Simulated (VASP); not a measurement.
# PtS2 in VASP: single point with PBEsol

Aim: the single point of PtS2 with PBEsol.

Everything below comes from runs of VASP 6.6.1. Logs are shortened: lines on timing, memory, paths and dates and some standing lists are left out, and cuts for length are marked.

### Step 1. The cell of the first run

The cell holds a slab with vacuum, 3 atoms: a = 3.516 Å, b = 3.516 Å, c = 24.700 Å, α = 90.00°, β = 90.00°, γ = 120.00°.

### Step 2. Single point, PBEsol

Input file INCAR:

```
ALGO = Normal
DIPOL = 0.5 0.5 0.638
EDIFF = 1E-6
ENCUT = 400
GGA = PS
GGA_COMPAT = False
IDIPOL = 3
ISIF = 2
ISMEAR = 0
LASPH = True
LCHARG = False
LDIPOL = True
LREAL = False
LWAVE = False
NBANDS = 18
NELM = 120
NELMDL = -8
PREC = Accurate
SIGMA = 0.04
```

Input file KPOINTS:

```
k-points
0
Gamma
  12 12 1
```

Input file POSCAR:

```
PtS2
1.0
    3.5156296557      0.0000000000      0.0000000000
   -1.7578148279      3.0446245921      0.0000000000
    0.0000000000      0.0000000000     24.7000000000
S Pt
2 1
Direct
    0.3333333333      0.6666666667      0.5884231937
    0.0000000000      0.0000000000      0.6881008808
    0.6666666667      0.3333333333      0.6382639296
```

Potentials or basis: VASP PAW PBE potentials, release 64 (S, Pt).

Run with:

```
> cat potpaw_PBE.64/S/POTCAR potpaw_PBE.64/Pt/POTCAR > POTCAR
> mpirun -np 1 vasp_std > vasp.out
```

OUTCAR:

```text
EDIFF = 1E-6
   ENCUT = 400
   GGA = PS
   ISIF = 2
   ISMEAR = 0
   LASPH = True
   LREAL = False
   NELM = 120
   NELMDL = -8
   PREC = Accurate

 ion  position               nearest neighbor table
   1  0.333  0.667  0.588-   3 2.37   3 2.37   3 2.37
   2  0.000  0.000  0.688-   3 2.37   3 2.37   3 2.37
   3  0.667  0.333  0.638-   2 2.37   2 2.37   2 2.37   1 2.37   1 2.37   1 2.37

  LATTYP: Found a hexagonal cell.
 ALAT       =     3.5156296557
 C/A-ratio  =     7.0257684736

  Lattice vectors:

 A1 = (   3.5156296557,   0.0000000000,   0.0000000000)
 A2 = (  -1.7578148279,   3.0446245921,   0.0000000000)
 A3 = (   0.0000000000,   0.0000000000,  24.7000000000)

Analysis of symmetry for initial positions (statically):
=====================================================================
 Subroutine PRICEL returns:
 Original cell was already a primitive cell.

 Routine SETGRP: Setting up the symmetry group for a
 hexagonal supercell.

 Subroutine GETGRP returns: Found 12 space group operations
 (whereof  6 operations were pure point group operations)
 out of a pool of 24 trial point group operations.

The static configuration has the point symmetry C_3v.
 The point group associated with its full space group is D_3d.

Analysis of symmetry for dynamics (positions and initial velocities):
=====================================================================
 Subroutine PRICEL returns:
 Original cell was already a primitive cell.

 Routine SETGRP: Setting up the symmetry group for a
 hexagonal supercell.

 Subroutine GETGRP returns: Found 12 space group operations
 (whereof  6 operations were pure point group operations)
 out of a pool of 24 trial point group operations.

The dynamic configuration has the point symmetry C_3v.
 The point group associated with its full space group is D_3d.

 Subroutine INISYM returns: Found 12 space group operations
 (whereof  6 operations are pure point group operations),
 and found     1 'primitive' translations

----------------------------------------------------------------------------------------

                                     Primitive cell

  volume of cell :     264.3832

  direct lattice vectors                    reciprocal lattice vectors
     3.515629656  0.000000000  0.000000000     0.284444068  0.164223859  0.000000000
    -1.757814828  3.044624592  0.000000000     0.000000000  0.328447718  0.000000000
     0.000000000  0.000000000 24.700000000     0.000000000  0.000000000  0.040485830

  length of vectors
     3.515629656  3.515629656 24.700000000     0.328447718  0.328447718  0.040485830

  position of ions in fractional coordinates (direct lattice)
     0.333333333  0.666666667  0.588423194
     0.000000000  0.000000000  0.688100881
     0.666666667  0.333333333  0.638263930

  ion indices of the primitive-cell ions
   primitive index   ion index
                 1           1
                 2           2
                 3           3

----------------------------------------------------------------------------------------

 KPOINTS: k-points

Automatic generation of k-mesh.
 Grid dimensions read from file:
 generate k-points for:   12   12    1

 Generating k-lattice:

  Cartesian coordinates                     Fractional coordinates (reciprocal lattice)
     0.023703672  0.013685322  0.000000000     0.083333333  0.000000000  0.000000000
     0.000000000  0.027370643  0.000000000     0.000000000  0.083333333  0.000000000
     0.000000000  0.000000000  0.040485830     0.000000000  0.000000000  1.000000000

  Length of vectors
     0.027370643  0.027370643  0.040485830

  Shift w.r.t. Gamma in fractional coordinates (k-lattice)
     0.000000000  0.000000000  0.000000000

 Subroutine IBZKPT returns following result:
 ===========================================

 Found     19 irreducible k-points:

 Following reciprocal coordinates:
            Coordinates               Weight
  0.000000  0.000000  0.000000      1.000000
  0.083333 -0.000000  0.000000      6.000000
  0.166667 -0.000000  0.000000      6.000000
  0.250000  0.000000  0.000000      6.000000
  0.333333  0.000000  0.000000      6.000000
  0.416667 -0.000000  0.000000      6.000000
[... 11 lines left out ...]
  0.333333  0.250000  0.000000     12.000000
  0.333333  0.333333  0.000000      2.000000
   k-points           NKPTS =     19   k-points in BZ     NKDIM =     19   number of bands    NBANDS=     18
   number of dos      NEDOS =    301   number of ions     NIONS =      3
   total plane-waves  NPLWV =  93312
   dimension x,y,z NGX =    24 NGY =   24 NGZ =  162
   dimension x,y,z NGXF=    48 NGYF=   48 NGZF=  324
   ions per type =               2   1
   NGX,Y,Z   is equivalent  to a cutoff of  11.35, 11.35, 10.90 a.u.
   NGXF,Y,Z  is equivalent  to a cutoff of  22.70, 22.70, 21.81 a.u.
 SYSTEM =  unknown system
   PREC   = accura    normal or accurate (medium, high low for compatibility)
   ISTART =      0    job   : 0-new  1-cont  2-samecut
   ICHARG =      2    charge: 1-file 2-atom 10-const
   ISPIN  =      1    spin polarized calculation?
   LNONCOLLINEAR =      F non collinear calculations
   LSORBIT =      F    spin-orbit coupling
   LASPH  =      T    aspherical Exc in radial PAW
   ENCUT  =  400.0 eV  29.40 Ry    5.42 a.u.   5.73  5.73 40.28*2*pi/ulx,y,z
   NELM   =    120;   NELMIN=  2; NELMDL= -8     # of ELM steps
   EDIFF  = 0.1E-05   stopping-criterion for ELM
   LREAL  =      F    real-space projection
   EDIFFG = 0.1E-04   stopping-criterion for IOM
   NSW    =      0    number of steps for IOM
   IBRION =     -1    ionic relax: 0-MD 1-quasi-New 2-CG
   NFREE  =      0    steps in history (QN), initial steepest desc. (CG)
   ISIF   =      2    stress and relaxation
   ISYM   =      2    0-nonsym 1-usesym 2-fastsym
   POTIM  = 0.5000    time-step for ionic-motion
   TEBEG  =    0.0;   TEEND  =   0.0 temperature during run
   PSTRESS=    0.0 pullay stress
   NELECT =      22.0000    total number of electrons
   NUPDOWN=      -1.0000    fix difference up-down
   EMIN   =  10.00;   EMAX   =-10.00  energy-range for DOS
   EFERMI =   0.00;   METHOD = LEGACY
   ISMEAR =     0;   SIGMA  =   0.04  broadening in eV -4-tet -1-fermi 0-gaus
   EFERMI_NEDOS =   21; number of points for ismear=-14 and -15
   IALGO  =     38    algorithm
   IMIX   =      4    mixing-type and parameters
     AMIX     =   0.40;   BMIX     =  1.00
     AMIX_MAG =   1.60;   BMIX_MAG =  1.00
  volume/ion in A,a.u.               =      88.13       594.72
  Fermi-wavevector in a.u.,A,eV,Ry     =   0.714723  1.350631  6.950251  0.510829
  Thomas-Fermi vector in A             =   1.802697
   LORBIT       =      0    0 simple, 1 ext, 2 COOP (PROOUT), +10 PAW based schemes
   GGA     = PS    functional components
   LHFCALC =     F    Hartree Fock is set to
   AEXX    =    0.0000 exact exchange contribution
   IVDW    =     0    specifies the selected vdW correction
   LEPSILON=     F    determine dielectric tensor
   LRPA    =     F    only Hartree local field effects (RPA)
 non-spin polarized calculation
 Gauss-broadening in eV      SIGMA  =   0.04
  energy-cutoff  :      400.00
  volume of cell :      264.38
 maximum number of plane-waves:      4832
 NGX is ok and might be reduce to    24
   NGX = 11   NGY = 11   NGZ = 81

 dipolmoment           0.000000      0.000000     -0.000002 electrons x Angstroem

 number of electron      21.9999996 magnetization

 dipolmoment           0.000000      0.000000      0.000573 electrons x Angstroem

 Free energy of the ion-electron system (eV)
  ---------------------------------------------------
  ext. energy  EPLUGINS =         0.00000000
  ---------------------------------------------------
  free energy    TOTEN  =       -16.93683570 eV

  energy without entropy =      -16.93683570  energy(sigma->0) =      -16.93683570

 E-fermi :  -3.5881     XC(G=0):  -2.7187

 val. band max:       -3.8190700037   @ k =   0.1667   0.1667   0.0000
 cond. band min:      -1.9920949351   @ k =   0.2500   0.0000   0.0000
 fundamental gap:      1.8269750686
 Fermi energy:        -3.5880503287

 k-point     1 :       0.0000    0.0000    0.0000
  band No.  band energies     occupation
      1     -18.0530      2.00000
      2     -15.7028      2.00000
      3      -9.5677      2.00000
      4      -9.5677      2.00000
      5      -9.2579      2.00000
      6      -6.8220      2.00000
[... 10 lines left out ...]
     17       2.5700      0.00000
     18       3.2212      0.00000

 k-point     2 :       0.0833   -0.0000    0.0000
  band No.  band energies     occupation
      1     -17.9611      2.00000
      2     -15.7236      2.00000
      3      -9.5627      2.00000
      4      -9.5110      2.00000
      5      -9.1744      2.00000
      6      -6.9601      2.00000
[... 10 lines left out ...]
     17       2.7075      0.00000
     18       3.3452      0.00000

 k-point     3 :       0.1667   -0.0000    0.0000
  band No.  band energies     occupation
      1     -17.6963      2.00000
      2     -15.7807      2.00000
      3      -9.5283      2.00000
      4      -9.3600      2.00000
      5      -8.9361      2.00000
      6      -7.4131      2.00000
[... 10 lines left out ...]
     17       3.1239      0.00000
     18       3.5371      0.00000

 k-point     4 :       0.2500    0.0000    0.0000
  band No.  band energies     occupation
      1     -17.2953      2.00000
      2     -15.8578      2.00000
      3      -9.4615      2.00000
      4      -9.1755      2.00000
      5      -8.6436      2.00000
      6      -8.0403      2.00000
[... 270 lines left out ...]
      4      -9.1596      2.00000
      5      -8.5348      2.00000
      6      -7.6891      2.00000
[... 10 lines left out ...]
     17       5.6171      0.00000
     18       5.6468      0.00000

 k-point    18 :       0.3333    0.2500    0.0000
  band No.  band energies     occupation
      1     -16.0952      2.00000
      2     -15.9967      2.00000
      3      -9.7363      2.00000
      4      -9.1811      2.00000
      5      -8.6782      2.00000
      6      -7.4799      2.00000
[... 10 lines left out ...]
     17       5.6491      0.00000
     18       6.0863      0.00000

 k-point    19 :       0.3333    0.3333    0.0000
  band No.  band energies     occupation
      1     -16.0100      2.00000
      2     -16.0069      2.00000
      3      -9.3754      2.00000
      4      -9.2035      2.00000
      5      -9.2013      2.00000
      6      -7.3797      2.00000
[... 10 lines left out ...]
     17       5.6601      0.00000
     18       5.7813      0.00000

------------------------ aborting loop because EDIFF is reached ----------------------------------------

 vacuum level on the upper side and lower side of the slab       (xc-potential included)        -0.011        -0.020

  FORCE on cell =-STRESS in cart. coord.  units (eV):
  Direction    XX          YY          ZZ          XY          YZ          ZX
  --------------------------------------------------------------------------------------
  -------------------------------------------------------------------------------------
  Total        0.2700920      0.2700920     -0.1313059     -0.0000000      0.0000000      0.0000000
  in kB        1.6367733      1.6367733     -0.7957216     -0.0000000      0.0000000      0.0000000
  external PRESSURE =       0.8259417 kB  Pullay stress =       0.0000000 kB

 VOLUME and BASIS-vectors are now :
 -----------------------------------------------------------------------------
  energy-cutoff  :      400.00
  volume of cell :      264.38
      direct lattice vectors                 reciprocal lattice vectors
     3.515629656  0.000000000  0.000000000     0.284444068  0.164223859  0.000000000
    -1.757814828  3.044624592  0.000000000     0.000000000  0.328447718  0.000000000
     0.000000000  0.000000000 24.700000000     0.000000000  0.000000000  0.040485830

 POSITION                                       TOTAL-FORCE (eV/Angst)
 -----------------------------------------------------------------------------------
     -0.00000      2.02975     14.53405        -0.000000     -0.000000      0.054380
      0.00000      0.00000     16.99609         0.000000      0.000000     -0.054380
      1.75781      1.01487     15.76512        -0.000000      0.000000      0.000000
 -----------------------------------------------------------------------------------
    total drift:                                0.000000     -0.000000      0.087072

  FREE ENERGIE OF THE ION-ELECTRON SYSTEM (eV)
  ---------------------------------------------------
  free  energy   TOTEN  =       -16.9368356958 eV

  energy  without entropy=      -16.9368356958  energy(sigma->0) =      -16.93683570

 vacuum level on the upper side and lower side of the slab         2.521         2.511
```

Wall time 1.8 min (1 thread of Intel Xeon (Emerald Rapids), shared host); peak memory 0.31 GiB.

Results:

```
Free energy            : -16.9368 eV
Largest force          : 0.054 eV/Å
Band gap on the k mesh : 1.83 eV (least direct gap 1.98 eV)
```

Forces on the atoms (eV/Å):
```
S    0.000  0.000  0.054
S    0.000  0.000 -0.054
Pt   0.000  0.000  0.000
```

Caveat: the PAW data sets were made with another functional, which shifts forces and pressure a little; spin-orbit coupling is left out, which moves the levels of the heavy elements.
